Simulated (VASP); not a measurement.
Set up this calculation in VASP 6.6.1, as the native input.

- Task: relaxation of cell and atoms
- Functional: PBEsol
- Potentials or basis: VASP PAW PBE potentials, release 64 (Hf_pv, N)
- Cutoff: 600 eV
- k mesh: 16 × 16 × 16
- Occupations: gaussian, width 0.1 eV
- Spin: no spin polarisation
- Dipole correction: no
- Further INCAR settings: ALGO = Normal; EDIFF = 1e-07; IBRION = 2; EDIFFG = -0.002; NSW = 100; ISIF = 3

The structure of HfN lies in POSCAR:

```
HfN
1.0
    0.0000000000      2.2500000000      2.2500000000
    2.2500000000      0.0000000000      2.2500000000
    2.2500000000      2.2500000000      0.0000000000
Hf N
1 1
Direct
    0.0000000000      0.0000000000      0.0000000000
    0.5000000000      0.5000000000      0.5000000000
```

The input as run:

INCAR

```
ALGO     = Normal         # electronic algorithm
EDIFF    = 1E-7           # SCF threshold, eV
EDIFFG   = -0.002         # ionic threshold
ENCUT    = 600            # plane-wave cutoff, eV
GGA      = PS             # functional
GGA_COMPAT= False        
IBRION   = 2              # ionic algorithm
ISIF     = 3              # what is computed and relaxed
ISMEAR   = 0              # smearing method
LASPH    = True           # aspherical terms in the spheres
LCHARG   = False          # write CHGCAR
LREAL    = False          # projectors in reciprocal space
LWAVE    = False          # write WAVECAR
NELM     = 120            # most SCF steps
NELMIN   = 4            
NSW      = 100            # ionic steps
PREC     = Accurate       # precision mode
SIGMA    = 0.1            # smearing width, eV
```

KPOINTS

```
k-points
0
Gamma
  16 16 16
```

Potentials or basis: VASP PAW PBE potentials, release 64 (Hf_pv, N).

The run is started by

```bash
$ cat potpaw_PBE.64/Hf_pv/POTCAR potpaw_PBE.64/N/POTCAR > POTCAR
$ mpirun -np 1 vasp_std > vasp.out
```

It gave:

```yaml
Relaxed_volume: 11.31 Å³/atom
Relaxed_cell: a = 3.175 Å, b = 3.175 Å, c = 3.175 Å, α = 60.00°, β = 60.00°, γ = 60.00°
Space_group_after_relaxing_to_0.1_Å: Fm-3m (No. 225)
Energy_gained_by_relaxing: 0.5 meV/atom
Ionic_steps: 3
Pressure_after_relaxing: 0.0 GPa
Band_gap_on_the_k_mesh: zero (an odd number of electrons rules out a gap without spin polarisation)
```

Caveat: the PAW data sets were made with another functional, which shifts forces and pressure a little; spin-orbit coupling is left out, which moves the levels of the heavy elements; an odd number of electrons without spin polarisation forces a metal; a magnetic or distorted state may lie lower.

Run time: 3.3 min on 1 thread of Intel Xeon 8481C (shared host), peak memory 0.2 GiB.
